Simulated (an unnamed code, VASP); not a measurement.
# SnO2 in VASP and in the unnamed code

```xyz
3
Lattice="0.0000 2.5337 2.5337 2.5337 0.0000 2.5337 2.5337 2.5337 0.0000" Properties=species:S:1:pos:R:3 pbc="T T T"
Sn    0.0000    0.0000    0.0000
O     1.2668    1.2668    1.2668
O     3.8005    3.8005    3.8005
```

Alike in both runs: functional r2SCAN; k mesh 10 × 10 × 10; occupations gaussian, width 0.02 eV; no spin polarisation.

The unnamed code relaxed the structure, and its values are those at the end. VASP's run is a single point on that final structure, the one shown.

|  | VASP | unnamed code |
| --- | --- | --- |
| version | VASP 6.6.1 | unnamed code |
| potentials or method | VASP PAW PBE potentials, release 64 (Sn_d, O_h) | scalar-relativistic, plane waves, PAW |
| plane-wave cutoff (eV) | 1480 | 500 |
| valence electrons in the cell | 26 | 26 |

|  | VASP | unnamed code | unnamed code less VASP |
| --- | --- | --- | --- |
| gap on the k mesh at the Fermi level (eV) | 0.87 | 0.84 | -0.024 |
| least direct gap on the mesh (eV) | 2.29 | 2.27 | -0.027 |
| pressure (GPa) | 1.2 | 0.0 | -1.27 |

VASP's potentials were made for PBE, not for r2SCAN.

Time and hardware:

|  | VASP | unnamed code |
| --- | --- | --- |
| wall time | not given | 4.1 s |
| run on | 1 core | 1 thread |
| processor | Intel Xeon Platinum 8259CL (Skylake/Cascade Lake) | Intel Xeon 6975P-C (Granite Rapids) |
| launch command | `mpirun -np 1 vasp_std > vasp.out` | `dft run input.yaml --threads 1 --pin off --max-ram 2560MiB --backend cpu --events-out ev --progress --plain --runs-dir out` |

Each time is that of a single run on a host shared with other jobs, which can slow it. The unnamed code's time covers its whole relaxation, of 2 steps. The unnamed code was a development build.
